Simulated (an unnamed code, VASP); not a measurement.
## AlSi2N in VASP and in the unnamed code

```
CELL_PARAMETERS angstrom
4.48411 0.00000 0.00000
-2.24205 3.88335 0.00000
0.00000 0.00000 3.50083
ATOMIC_POSITIONS crystal
Al 0.00000 0.00000 0.00000
Si 0.33333 0.66667 0.50000
Si 0.66667 0.33333 0.50000
N 0.00000 0.00000 0.50000
```

Alike in both runs: functional PBE; k mesh 5 × 5 × 6; occupations gaussian, width 0.2 eV; no spin polarisation.

The unnamed code relaxed the structure, and its values are those at the end. VASP's run is a single point on that final structure, the one shown.

|  | VASP | unnamed code |
| --- | --- | --- |
| version | VASP 6.6.1 | unnamed code |
| potentials or method | VASP PAW PBE potentials, release 64 (Al, Si, N) | scalar-relativistic, plane waves, PAW |
| plane-wave cutoff (eV) | 600 | 420 |
| valence electrons in the cell | 16 | 16 |

VASP gave:

```
gap on the k mesh at the Fermi level (eV) : none
pressure (GPa)                            : -0.1
```

Problem. Which values does the unnamed code return?

Solution. gap on the k mesh at the Fermi level (eV): none; pressure (GPa): 0.0.

A gap of «none» marks a metal or a gap that the smearing closes.

Time and hardware:

|  | VASP | unnamed code |
| --- | --- | --- |
| wall time | not given | 12 s |
| run on | 1 core | 1 thread |
| processor | Intel Xeon 8259CL | Intel Xeon at 2.5 GHz (Skylake/Cascade Lake) |
| launch command | `mpirun -np 1 vasp_std > vasp.out` | `dft run input.yaml --threads 1 --pin off --max-ram 2560MiB --backend cpu --events-out ev --progress --plain --runs-dir out` |

Each time is that of a single run on a shared host, so it is rough. The unnamed code's time covers its whole relaxation, of 3 steps. The unnamed code was a development build. These times show the scale of the cost.
